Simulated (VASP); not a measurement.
# BaF2 (P1) in VASP: single point with PBEsol

Aim: the single point of BaF2 with PBEsol.

Everything below comes from runs of VASP 6.6.1. Logs are shortened: lines on timing, memory, paths and dates and some standing lists are left out, and cuts for length are marked.

## 1. The cell of the first run

The typed cell holds 3 atoms: a = 4.384 Å, b = 4.384 Å, c = 4.384 Å, α = 60.00°, β = 60.00°, γ = 60.00°.

## 2. Single point, PBEsol

File INCAR:

```
PREC = Accurate
ENCUT = 520
EDIFF = 1E-6
ISMEAR = -1
SIGMA = 0.08
LREAL = F
LASPH = T
NELM = 120
ALGO = Normal
ISIF = 2
LWAVE = F
LCHARG = T
GGA = PS
LELF = T
LVHAR = T
NBANDS = 19
GGA_COMPAT = F
```

File KPOINTS:

```
regular mesh
0
Gamma
  5 5 5
```

File POSCAR:

```
BaF2
1.0
    0.0000000000      3.1000500000      3.1000500000
    3.1000500000      0.0000000000      3.1000500000
    3.1000500000      3.1000500000      0.0000000000
Ba F
1 2
Direct
   -0.0126683441     -0.0080003548      0.0055981355
    0.1970637570      0.2443536395      0.2677751972
    0.7381174497      0.7579655167      0.7644741214
```

Potentials or basis: VASP PAW PBE potentials, release 64 (Ba_sv, F).

Launch:

```console
$ cat potpaw_PBE.64/Ba_sv/POTCAR potpaw_PBE.64/F/POTCAR > POTCAR
$ mpirun -np 1 vasp_std > vasp.out
```

OUTCAR:

```text
PREC = Accurate
   ENCUT = 520
   EDIFF = 1E-6
   ISMEAR = -1
   LREAL = F
   LASPH = T
   NELM = 120
   ISIF = 2
   GGA = PS

 ion  position               nearest neighbor table
   1  0.987  0.992  0.006-   3 2.59   2 2.60   2 2.65   2 2.68   3 2.69   3 2.72   3 2.74   2 2.83

   2  0.197  0.244  0.268-   1 2.60   1 2.65   1 2.68   1 2.83
   3  0.738  0.758  0.764-   1 2.59   1 2.69   1 2.72   1 2.74

  LATTYP: Found a face centered cubic cell.
 ALAT       =     6.2001000000

  Lattice vectors:

 A1 = (   0.0000000000,   3.1000500000,   3.1000500000)
 A2 = (   3.1000500000,   0.0000000000,   3.1000500000)
 A3 = (   3.1000500000,   3.1000500000,   0.0000000000)

Analysis of symmetry for initial positions (statically):
=====================================================================
 Subroutine PRICEL returns:
 Original cell was already a primitive cell.

 Routine SETGRP: Setting up the symmetry group for a
 face centered cubic supercell.

 Subroutine GETGRP returns: Found  1 space group operations
 (whereof  1 operations were pure point group operations)
 out of a pool of 48 trial point group operations.

The static configuration has the point symmetry C_1 .

Analysis of symmetry for dynamics (positions and initial velocities):
=====================================================================
 Subroutine PRICEL returns:
 Original cell was already a primitive cell.

 Routine SETGRP: Setting up the symmetry group for a
 face centered cubic supercell.

 Subroutine GETGRP returns: Found  1 space group operations
 (whereof  1 operations were pure point group operations)
 out of a pool of 48 trial point group operations.

The dynamic configuration has the point symmetry C_1 .

 Subroutine INISYM returns: Found  1 space group operations
 (whereof  1 operations are pure point group operations),
 and found     1 'primitive' translations

----------------------------------------------------------------------------------------

                                     Primitive cell

  volume of cell :      59.5849

  direct lattice vectors                    reciprocal lattice vectors
     0.000000000  3.100050000  3.100050000    -0.161287721  0.161287721  0.161287721
     3.100050000  0.000000000  3.100050000     0.161287721 -0.161287721  0.161287721
     3.100050000  3.100050000  0.000000000     0.161287721  0.161287721 -0.161287721

  length of vectors
     4.384132754  4.384132754  4.384132754     0.279358528  0.279358528  0.279358528

  position of ions in fractional coordinates (direct lattice)
     0.987331656  0.991999645  0.005598136
     0.197063757  0.244353639  0.267775197
     0.738117450  0.757965517  0.764474121

  ion indices of the primitive-cell ions
   primitive index   ion index
                 1           1
                 2           2
                 3           3

----------------------------------------------------------------------------------------

 KPOINTS: regular mesh

Automatic generation of k-mesh.
 Grid dimensions read from file:
 generate k-points for:    5    5    5

 Generating k-lattice:

  Cartesian coordinates                     Fractional coordinates (reciprocal lattice)
    -0.032257544  0.032257544  0.032257544     0.200000000  0.000000000  0.000000000
     0.032257544 -0.032257544  0.032257544     0.000000000  0.200000000  0.000000000
     0.032257544  0.032257544 -0.032257544     0.000000000  0.000000000  0.200000000

  Length of vectors
     0.055871706  0.055871706  0.055871706

  Shift w.r.t. Gamma in fractional coordinates (k-lattice)
     0.000000000  0.000000000  0.000000000

 Subroutine IBZKPT returns following result:
 ===========================================

 Found     63 irreducible k-points:

 Following reciprocal coordinates:
            Coordinates               Weight
  0.000000  0.000000  0.000000      1.000000
  0.200000  0.000000  0.000000      2.000000
  0.000000  0.200000  0.000000      2.000000
  0.000000  0.000000  0.200000      2.000000
  0.200000  0.200000  0.200000      2.000000
  0.400000  0.000000  0.000000      2.000000
[... 16 lines left out ...]
  0.200000  0.400000  0.400000      2.000000
  0.400000  0.000000  0.200000      2.000000
 [... further k-points ...]
   k-points           NKPTS =     63   k-points in BZ     NKDIM =     63   number of bands    NBANDS=     19
   number of dos      NEDOS =    301   number of ions     NIONS =      3
   total plane-waves  NPLWV =  46656
   dimension x,y,z NGX =    36 NGY =   36 NGZ =   36
   dimension x,y,z NGXF=    72 NGYF=   72 NGZF=   72
   ions per type =               1   2
   NGX,Y,Z   is equivalent  to a cutoff of  13.65, 13.65, 13.65 a.u.
   NGXF,Y,Z  is equivalent  to a cutoff of  27.30, 27.30, 27.30 a.u.
 SYSTEM =  unknown system
   PREC   = accura    normal or accurate (medium, high low for compatibility)
   ISTART =      0    job   : 0-new  1-cont  2-samecut
   ICHARG =      2    charge: 1-file 2-atom 10-const
   ISPIN  =      1    spin polarized calculation?
   LNONCOLLINEAR =      F non collinear calculations
   LSORBIT =      F    spin-orbit coupling
   LASPH  =      T    aspherical Exc in radial PAW
   ENCUT  =  520.0 eV  38.22 Ry    6.18 a.u.   8.15  8.15  8.15*2*pi/ulx,y,z
   NELM   =    120;   NELMIN=  2; NELMDL= -5     # of ELM steps
   EDIFF  = 0.1E-05   stopping-criterion for ELM
   LREAL  =      F    real-space projection
   EDIFFG = 0.1E-04   stopping-criterion for IOM
   NSW    =      0    number of steps for IOM
   IBRION =     -1    ionic relax: 0-MD 1-quasi-New 2-CG
   NFREE  =      0    steps in history (QN), initial steepest desc. (CG)
   ISIF   =      2    stress and relaxation
   ISYM   =      2    0-nonsym 1-usesym 2-fastsym
   POTIM  = 0.5000    time-step for ionic-motion
   TEBEG  =    0.0;   TEEND  =   0.0 temperature during run
   PSTRESS=    0.0 pullay stress
   NELECT =      24.0000    total number of electrons
   NUPDOWN=      -1.0000    fix difference up-down
   EMIN   =  10.00;   EMAX   =-10.00  energy-range for DOS
   EFERMI =   0.00;   METHOD = LEGACY
   ISMEAR =    -1;   SIGMA  =   0.08  broadening in eV -4-tet -1-fermi 0-gaus
   EFERMI_NEDOS =   21; number of points for ismear=-14 and -15
   IALGO  =     38    algorithm
   IMIX   =      4    mixing-type and parameters
     AMIX     =   0.40;   BMIX     =  1.00
     AMIX_MAG =   1.60;   BMIX_MAG =  1.00
  volume/ion in A,a.u.               =      19.86       134.03
  Fermi-wavevector in a.u.,A,eV,Ry     =   1.209019  2.284715 19.888011  1.461728
  Thomas-Fermi vector in A             =   2.344609
   LORBIT       =      0    0 simple, 1 ext, 2 COOP (PROOUT), +10 PAW based schemes
   GGA     = PS    functional components
   LHFCALC =     F    Hartree Fock is set to
   AEXX    =    0.0000 exact exchange contribution
   IVDW    =     0    specifies the selected vdW correction
   LEPSILON=     F    determine dielectric tensor
   LRPA    =     F    only Hartree local field effects (RPA)
 non-spin polarized calculation
  energy-cutoff  :      520.00
  volume of cell :       59.58
 maximum number of plane-waves:      1639
 NGX is ok and might be reduce to    36
   NGX = 17   NGY = 17   NGZ = 17

 number of electron      24.0000002 magnetization

 Free energy of the ion-electron system (eV)
  ---------------------------------------------------
  ext. energy  EPLUGINS =         0.00000000
  ---------------------------------------------------
  free energy    TOTEN  =       -17.58798900 eV

  energy without entropy =      -17.58798900  energy(sigma->0) =      -17.58798900

 E-fermi :  -0.2774     XC(G=0):  -8.9083

 val. band max:       -2.1312046346   @ k =   0.0000   0.0000   0.0000
 cond. band min:       4.4017152438   @ k =   0.0000   0.0000   0.0000
 fundamental gap:      6.5329198784
 Fermi energy:        -0.2774374682

 k-point     1 :       0.0000    0.0000    0.0000
  band No.  band energies     occupation
      1     -25.2663      2.00000
      2     -20.9903      2.00000
      3     -20.9507      2.00000
      4     -10.1335      2.00000
      5     -10.0858      2.00000
      6     -10.0769      2.00000
[... 11 lines left out ...]
     18       9.4809      0.00000
     19      12.9232      0.00000

 k-point     2 :       0.2000    0.0000    0.0000
  band No.  band energies     occupation
      1     -25.2022      2.00000
      2     -21.0375      2.00000
      3     -21.0122      2.00000
      4     -10.1999      2.00000
      5     -10.1641      2.00000
      6     -10.1347      2.00000
[... 11 lines left out ...]
     18       9.5214      0.00000
     19      12.0023      0.00000

 k-point     3 :       0.0000    0.2000    0.0000
  band No.  band energies     occupation
      1     -25.1978      2.00000
      2     -21.0499      2.00000
      3     -21.0115      2.00000
      4     -10.1963      2.00000
      5     -10.1694      2.00000
      6     -10.1158      2.00000
[... 11 lines left out ...]
     18       9.4978      0.00000
     19      11.8736      0.00000

 k-point     4 :       0.0000    0.0000    0.2000
  band No.  band energies     occupation
      1     -25.1949      2.00000
      2     -21.0569      2.00000
      3     -21.0121      2.00000
      4     -10.1919      2.00000
      5     -10.1612      2.00000
      6     -10.1164      2.00000
[... 407 lines left out ...]
     18       9.7312      0.00000
     19      11.6629      0.00000

 k-point    23 :       0.2000    0.4000    0.4000
  band No.  band energies     occupation
      1     -25.0484      2.00000
      2     -21.2480      2.00000
      3     -21.0881      2.00000
      4     -10.3467      2.00000
      5     -10.3266      2.00000
      6     -10.0177      2.00000
[... 11 lines left out ...]
     18       9.7684      0.00000
     19      11.8396      0.00000

 k-point    24 :       0.4000    0.0000    0.2000
  band No.  band energies     occupation
      1     -25.0737      2.00000
      2     -21.1790      2.00000
      3     -21.0954      2.00000
      4     -10.3870      2.00000
      5     -10.3177      2.00000
      6     -10.0826      2.00000
[... 11 lines left out ...]
     18       9.7840      0.00000
     19      11.7818      0.00000

 [... further k-points ...]

------------------------ aborting loop because EDIFF is reached ----------------------------------------

  FORCE on cell =-STRESS in cart. coord.  units (eV):
  Direction    XX          YY          ZZ          XY          YZ          ZX
  --------------------------------------------------------------------------------------
  -------------------------------------------------------------------------------------
  Total       -0.0989462     -0.0695346     -0.0501738      0.4620118      0.1559495      0.3180335
  in kB       -2.6605629     -1.8697150     -1.3491232     12.4230307      4.1933255      8.5515991
  external PRESSURE =      -1.9598003 kB  Pullay stress =       0.0000000 kB

 VOLUME and BASIS-vectors are now :
 -----------------------------------------------------------------------------
  energy-cutoff  :      520.00
  volume of cell :       59.58
      direct lattice vectors                 reciprocal lattice vectors
     0.000000000  3.100050000  3.100050000    -0.161287721  0.161287721  0.161287721
     3.100050000  0.000000000  3.100050000     0.161287721 -0.161287721  0.161287721
     3.100050000  3.100050000  0.000000000     0.161287721  0.161287721 -0.161287721

 POSITION                                       TOTAL-FORCE (eV/Angst)
 -----------------------------------------------------------------------------------
      3.09260      3.07813      6.13603         0.162908     -0.042549     -0.077264
      1.58763      1.44102      1.36842         0.035226      0.265687      0.392124
      4.71964      4.65811      4.63793        -0.198134     -0.223138     -0.314860
 -----------------------------------------------------------------------------------
    total drift:                                0.000110     -0.000253     -0.000026

  FREE ENERGIE OF THE ION-ELECTRON SYSTEM (eV)
  ---------------------------------------------------
  free  energy   TOTEN  =       -17.5879889983 eV

  energy  without entropy=      -17.5879889982  energy(sigma->0) =      -17.58798900
```

Wall time 30 s (1 thread of Intel Xeon 6975P-C (Granite Rapids), shared host); peak memory 0.23 GiB.

Results:

```yaml
Free_energy: -17.5880 eV
Pressure: -0.2 GPa
Largest_force: 0.475 eV/Å
Band_gap_on_the_k_mesh: 6.53 eV
```

Forces in eV/Å, atoms in the order of the input:
```
Ba   0.163 -0.043 -0.077
F    0.035  0.266  0.392
F   -0.198 -0.223 -0.315
```

Caveat: the PAW data sets were made with another functional, which shifts forces and pressure a little; spin-orbit coupling is left out, which moves the levels of the heavy elements.
